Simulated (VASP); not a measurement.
# Ba (I4/mmm) in VASP: further runs

Ba is run at these levels: r2SCAN; tasks: single point.

Program: VASP 6.6.1. These are calculated values, not measurements. Logs are shortened: lines on timing, memory, paths and dates and some standing lists are left out, and cuts for length are marked.

## 1. The cell of the first run

The structure is tetragonal, space group I4/mmm (No. 139). Conventional cell: a = 4.572 Å, b = 4.572 Å, c = 6.433 Å, α = 90.00°, β = 90.00°, γ = 90.00°.

This isn't the form of Ba at room conditions, which is bcc.

## 2. Single point, r2SCAN

Input file POSCAR:

```
Ba
1.0
    0.0000000000      3.2326700000      3.2165066500
    3.2326700000      0.0000000000      3.2165066500
    3.2326700000      3.2326700000      0.0000000000
Ba
1
Direct
    0.0000000000      0.0000000000      0.0000000000
```

Input file INCAR.step1:

```
PREC = Accurate
ENCUT = 520
ISMEAR = -1
SIGMA = 0.05
LREAL = False
LASPH = True
NELM = 80
NBANDS = 11
GGA = PE
ALGO = Normal
EDIFF = 1E-4
LWAVE = True
LCHARG = False
```

Input file INCAR.step2:

```
PREC = Accurate
ENCUT = 520
EDIFF = 1E-6
ISMEAR = -1
SIGMA = 0.05
LREAL = False
LASPH = True
NELM = 80
ALGO = Normal
ISIF = 2
LWAVE = False
LCHARG = True
METAGGA = R2SCAN
LMIXTAU = True
LELF = True
LVHAR = True
NBANDS = 11
ISTART = 1
```

Input file KPOINTS:

```
Automatic mesh
0
Gamma
  9 9 9
```

Potentials or basis: VASP PAW PBE potentials, release 64 (Ba_sv).

Run with:

```
$ cat potpaw_PBE.64/Ba_sv/POTCAR > POTCAR
$ cp INCAR.step1 INCAR
$ mpirun -np 1 vasp_std > vasp.out
$ cp INCAR.step2 INCAR
$ mpirun -np 1 vasp_std > vasp.out
```

OUTCAR:

```text
PREC = Accurate
   ENCUT = 520
   EDIFF = 1E-6
   ISMEAR = -1
   LREAL = False
   LASPH = True
   NELM = 80
   ISIF = 2
   METAGGA = R2SCAN
   ISTART = 1

 ion  position               nearest neighbor table
   1  0.000  0.000  0.000-

  LATTYP: Found a body centered tetragonal cell.
 ALAT       =     4.5716857567
 C/A-ratio  =     1.4071424946

  Lattice vectors:

 A1 = (   0.0000000000,  -3.2326700000,  -3.2165066500)
 A2 = (   0.0000000000,   3.2326700000,  -3.2165066500)
 A3 = (   3.2326700000,   0.0000000000,   3.2165066500)

Analysis of symmetry for initial positions (statically):
=====================================================================
 Subroutine PRICEL returns:
 Original cell was already a primitive cell.

 Routine SETGRP: Setting up the symmetry group for a
 body centered tetragonal supercell.

 Subroutine GETGRP returns: Found 16 space group operations
 (whereof 16 operations were pure point group operations)
 out of a pool of 16 trial point group operations.

The static configuration has the point symmetry D_4h.

Analysis of symmetry for dynamics (positions and initial velocities):
=====================================================================
 Subroutine PRICEL returns:
 Original cell was already a primitive cell.

 Routine SETGRP: Setting up the symmetry group for a
 body centered tetragonal supercell.

 Subroutine GETGRP returns: Found 16 space group operations
 (whereof 16 operations were pure point group operations)
 out of a pool of 16 trial point group operations.

The dynamic configuration has the point symmetry D_4h.

 Subroutine INISYM returns: Found 16 space group operations
 (whereof 16 operations are pure point group operations),
 and found     1 'primitive' translations

----------------------------------------------------------------------------------------

                                     Primitive cell

  volume of cell :      67.2260

  direct lattice vectors                    reciprocal lattice vectors
     0.000000000  3.232670000  3.216506650    -0.154670907  0.154670907  0.155448147
     3.232670000  0.000000000  3.216506650     0.154670907 -0.154670907  0.155448147
     3.232670000  3.232670000  0.000000000     0.154670907  0.154670907 -0.155448147

  length of vectors
     4.560270865  4.560270865  4.571685757     0.268347359  0.268347359  0.268347359

  position of ions in fractional coordinates (direct lattice)
     0.000000000  0.000000000  0.000000000

  ion indices of the primitive-cell ions
   primitive index   ion index
                 1           1

----------------------------------------------------------------------------------------

 KPOINTS: Automatic mesh

Automatic generation of k-mesh.
 Grid dimensions read from file:
 generate k-points for:    9    9    9

 Generating k-lattice:

  Cartesian coordinates                     Fractional coordinates (reciprocal lattice)
    -0.017185656  0.017185656  0.017272016     0.111111111  0.000000000  0.000000000
     0.017185656 -0.017185656  0.017272016     0.000000000  0.111111111  0.000000000
     0.017185656  0.017185656 -0.017272016     0.000000000  0.000000000  0.111111111

  Length of vectors
     0.029816373  0.029816373  0.029816373

  Shift w.r.t. Gamma in fractional coordinates (k-lattice)
     0.000000000  0.000000000  0.000000000

 Subroutine IBZKPT returns following result:
 ===========================================

 Found     75 irreducible k-points:

 Following reciprocal coordinates:
            Coordinates               Weight
  0.000000  0.000000  0.000000      1.000000
  0.111111 -0.000000  0.000000      8.000000
  0.222222  0.000000  0.000000      8.000000
  0.333333 -0.000000  0.000000      8.000000
  0.444444  0.000000  0.000000      8.000000
  0.111111  0.111111  0.000000      2.000000
[... 16 lines left out ...]
 -0.333333  0.333333  0.000000      4.000000
  0.444444  0.444444  0.000000      2.000000
 [... further k-points ...]
   k-points           NKPTS =     75   k-points in BZ     NKDIM =     75   number of bands    NBANDS=     11
   number of dos      NEDOS =    301   number of ions     NIONS =      1
   total plane-waves  NPLWV =  46656
   dimension x,y,z NGX =    36 NGY =   36 NGZ =   36
   dimension x,y,z NGXF=    72 NGYF=   72 NGZF=   72
   ions per type =               1
   NGX,Y,Z   is equivalent  to a cutoff of  13.12, 13.12, 13.09 a.u.
   NGXF,Y,Z  is equivalent  to a cutoff of  26.25, 26.25, 26.18 a.u.
 SYSTEM =  unknown system
   PREC   = accura    normal or accurate (medium, high low for compatibility)
   ISTART =      1    job   : 0-new  1-cont  2-samecut
   ICHARG =      0    charge: 1-file 2-atom 10-const
   ISPIN  =      1    spin polarized calculation?
   LNONCOLLINEAR =      F non collinear calculations
   LSORBIT =      F    spin-orbit coupling
   LASPH  =      T    aspherical Exc in radial PAW
   ENCUT  =  520.0 eV  38.22 Ry    6.18 a.u.   8.48  8.48  8.50*2*pi/ulx,y,z
   NELM   =     80;   NELMIN=  2; NELMDL=  0     # of ELM steps
   EDIFF  = 0.1E-05   stopping-criterion for ELM
   LREAL  =      F    real-space projection
   EDIFFG = 0.1E-04   stopping-criterion for IOM
   NSW    =      0    number of steps for IOM
   IBRION =     -1    ionic relax: 0-MD 1-quasi-New 2-CG
   NFREE  =      0    steps in history (QN), initial steepest desc. (CG)
   ISIF   =      2    stress and relaxation
   ISYM   =      2    0-nonsym 1-usesym 2-fastsym
   POTIM  = 0.5000    time-step for ionic-motion
   TEBEG  =    0.0;   TEEND  =   0.0 temperature during run
   PSTRESS=    0.0 pullay stress
   NELECT =      10.0000    total number of electrons
   NUPDOWN=      -1.0000    fix difference up-down
   EMIN   =  10.00;   EMAX   =-10.00  energy-range for DOS
   EFERMI =   0.00;   METHOD = LEGACY
   ISMEAR =    -1;   SIGMA  =   0.05  broadening in eV -4-tet -1-fermi 0-gaus
   EFERMI_NEDOS =   21; number of points for ismear=-14 and -15
   IALGO  =     38    algorithm
   IMIX   =      4    mixing-type and parameters
     AMIX     =   0.40;   BMIX     =  1.00
     AMIX_MAG =   1.60;   BMIX_MAG =  1.00
  volume/ion in A,a.u.               =      67.23       453.66
  Fermi-wavevector in a.u.,A,eV,Ry     =   0.867419  1.639185 10.237245  0.752416
  Thomas-Fermi vector in A             =   1.985951
   LORBIT       =      0    0 simple, 1 ext, 2 COOP (PROOUT), +10 PAW based schemes
   METAGGA = R2SCAN    functional components
   LHFCALC =     F    Hartree Fock is set to
   AEXX    =    0.0000 exact exchange contribution
   IVDW    =     0    specifies the selected vdW correction
   LEPSILON=     F    determine dielectric tensor
   LRPA    =     F    only Hartree local field effects (RPA)
 non-spin polarized calculation
  energy-cutoff  :      520.00
  volume of cell :       67.23
 maximum number of plane-waves:      1833
 NGX is ok and might be reduce to    36

 number of electron      10.0000000 magnetization

 Free energy of the ion-electron system (eV)
  ---------------------------------------------------
  ext. energy  EPLUGINS =         0.00000000
  ---------------------------------------------------
  free energy    TOTEN  =       -26.40380032 eV

  energy without entropy =      -26.38767205  energy(sigma->0) =      -26.39573619

 E-fermi :   1.6346     XC(G=0):  -7.6142

 val. band max:        1.5902563089   @ k =  -0.4444  -0.0000   0.4444
 cond. band min:       1.6457130927   @ k =  -0.3333   0.3333   0.0000
 fundamental gap:      0.0554567839
 Fermi energy:         1.6345997767

 k-point     1 :       0.0000    0.0000    0.0000
  band No.  band energies     occupation
      1     -28.5041      2.00000
      2     -13.0695      2.00000
      3     -13.0690      2.00000
      4     -13.0690      2.00000
      5      -1.3428      2.00000
      6       3.5182      0.00000
      7       3.5182      0.00000
      8       3.5405      0.00000
      9       5.0167      0.00000
     10       5.0582      0.00000
     11       7.6429      0.00000

 k-point     2 :       0.1111   -0.0000    0.0000
  band No.  band energies     occupation
      1     -28.5003      2.00000
      2     -13.1171      2.00000
      3     -13.0751      2.00000
      4     -13.0750      2.00000
      5      -1.1314      2.00000
      6       3.2449      0.00000
      7       3.6116      0.00000
      8       3.6280      0.00000
      9       4.8868      0.00000
     10       4.9223      0.00000
     11       8.1487      0.00000

 k-point     3 :       0.2222    0.0000    0.0000
  band No.  band energies     occupation
      1     -28.4906      2.00000
      2     -13.2354      2.00000
      3     -13.0902      2.00000
      4     -13.0895      2.00000
      5      -0.5633      2.00000
      6       2.7365      0.00000
      7       3.6872      0.00000
      8       3.7126      0.00000
      9       4.8767      0.00000
     10       4.8927      0.00000
     11       8.0087      0.00000

 k-point     4 :       0.3333   -0.0000    0.0000
  band No.  band energies     occupation
      1     -28.4795      2.00000
      2     -13.3647      2.00000
      3     -13.1074      2.00000
      4     -13.1058      2.00000
      5       0.1410      2.00000
      6       2.3932      0.00000
      7       3.5060      0.00000
      8       3.5369      0.00000
      9       5.4028      0.00000
     10       5.4056      0.00000
     11       7.4257      0.00000
[... 239 lines left out ...]
 k-point    22 :      -0.4444    0.3333    0.0000
  band No.  band energies     occupation
      1     -28.4617      2.00000
      2     -13.3852      2.00000
      3     -13.2640      2.00000
      4     -13.1813      2.00000
      5       1.1935      1.99971
      6       1.7388      0.22142
      7       2.8313      0.00000
      8       4.7421      0.00000
      9       6.1166      0.00000
     10       6.1487      0.00000
     11       7.2943      0.00000

 k-point    23 :      -0.3333    0.3333    0.0000
  band No.  band energies     occupation
      1     -28.4629      2.00000
      2     -13.3294      2.00000
      3     -13.3273      2.00000
      4     -13.1599      2.00000
      5       1.6457      0.88932
      6       1.6658      0.69753
      7       2.5687      0.00000
      8       4.3607      0.00000
      9       5.5712      0.00000
     10       5.9338      0.00000
     11       8.4474      0.00000

 k-point    24 :       0.4444    0.4444    0.0000
  band No.  band energies     occupation
      1     -28.4614      2.00000
      2     -13.4217      2.00000
      3     -13.2040      2.00000
      4     -13.2040      2.00000
      5       0.7543      2.00000
      6       1.5373      1.75002
      7       3.3350      0.00000
      8       6.0750      0.00000
      9       6.0750      0.00000
     10       6.1184      0.00000
     11       7.7262      0.00000

 [... further k-points ...]

------------------------ aborting loop because EDIFF is reached ----------------------------------------

  FORCE on cell =-STRESS in cart. coord.  units (eV):
  Direction    XX          YY          ZZ          XY          YZ          ZX
  --------------------------------------------------------------------------------------
  -------------------------------------------------------------------------------------
  Total       -0.0026582     -0.0026582     -0.0113614      0.0000000      0.0000000      0.0000000
  in kB       -0.0633527     -0.0633527     -0.2707720      0.0000000      0.0000000      0.0000000
  external PRESSURE =      -0.1324925 kB  Pullay stress =       0.0000000 kB

 VOLUME and BASIS-vectors are now :
 -----------------------------------------------------------------------------
  energy-cutoff  :      520.00
  volume of cell :       67.23
      direct lattice vectors                 reciprocal lattice vectors
     0.000000000  3.232670000  3.216506650    -0.154670907  0.154670907  0.155448147
     3.232670000  0.000000000  3.216506650     0.154670907 -0.154670907  0.155448147
     3.232670000  3.232670000  0.000000000     0.154670907  0.154670907 -0.155448147

 POSITION                                       TOTAL-FORCE (eV/Angst)
 -----------------------------------------------------------------------------------
      0.00000      0.00000      0.00000         0.000000      0.000000      0.000000
 -----------------------------------------------------------------------------------
    total drift:                               -0.000000      0.000000      0.000000

  FREE ENERGIE OF THE ION-ELECTRON SYSTEM (eV)
  ---------------------------------------------------
  free  energy   TOTEN  =       -26.4038003245 eV

  energy  without entropy=      -26.3876720478  energy(sigma->0) =      -26.39573619
```

It took 2 min on 1 thread of Intel Xeon Platinum 8488C (Sapphire Rapids), shared host; peak memory 0.24 GiB.

What came out:

| Property | Result |
| --- | --- |
| Free energy | -26.4038 eV |
| Pressure | 0.0 GPa |
| Band gap on the k mesh | zero (bands 5 and 6 overlap by 0.12 eV) |

Caveat: the PAW data sets were made with another functional, which shifts forces and pressure a little; spin-orbit coupling is left out, which moves the levels of the heavy elements.

## 3. Single point, r2SCAN

This run uses another cell than the first one, of 67.90 Å³/atom.

Input file POSCAR:

```
Ba
1.0
    0.0000000000      3.2326700000      3.2488333500
    3.2326700000      0.0000000000      3.2488333500
    3.2326700000      3.2326700000      0.0000000000
Ba
1
Direct
    0.0000000000      0.0000000000      0.0000000000
```

Input file INCAR.step1:

```
SYSTEM = Ba
ALGO = Normal
EDIFF = 1E-4
ENCUT = 520
GGA = PE
ISMEAR = -1
LASPH = .True.
LCHARG = .False.
LREAL = .False.
LWAVE = .True.
NBANDS = 11
NELM = 60
PREC = Accurate
SIGMA = 0.05
```

Input file INCAR.step2:

```
SYSTEM = Ba
ALGO = Normal
EDIFF = 1E-6
ENCUT = 520
ISIF = 2
ISMEAR = -1
ISTART = 1
LASPH = .True.
LCHARG = .False.
LMIXTAU = .True.
LREAL = .False.
LWAVE = .False.
METAGGA = R2SCAN
NBANDS = 11
NELM = 60
PREC = Accurate
SIGMA = 0.05
```

Input file KPOINTS:

```
k-points
0
Gamma
  9 9 9
  0 0 0
```

Potentials or basis: VASP PAW PBE potentials, release 64 (Ba_sv).

Run with:

```
$ cat potpaw_PBE.64/Ba_sv/POTCAR > POTCAR
$ cp INCAR.step1 INCAR
$ mpirun -np 1 vasp_std > vasp.out
$ cp INCAR.step2 INCAR
$ mpirun -np 1 vasp_std > vasp.out
```

It took 2.2 min on 1 thread of Intel Xeon Platinum 8488C (Sapphire Rapids), shared host; peak memory 0.24 GiB.

It converged, with:

```
Free energy            : -26.4036 eV
Pressure               : -0.1 GPa
Band gap on the k mesh : zero (bands 5 and 6 overlap by 0.11 eV)
```

Levels at points of the mesh, in eV from the Fermi level:
| k point | band 2 | band 3 | band 4 | band 5 | band 6 | band 7 | band 8 | band 9 |
| --- | --- | --- | --- | --- | --- | --- | --- | --- |
| (0.00, 0.00, 0.00) | -14.73 | -14.73 | -14.73 | -2.97 | 1.87 | 1.89 | 1.89 | 3.35 |

Caveat: the PAW data sets were made with another functional, which shifts forces and pressure a little; spin-orbit coupling is left out, which moves the levels of the heavy elements.

(Part 1 of 2 ends here.)

The gap in the log of VASP goes by the Fermi energy; the results here count the filled bands.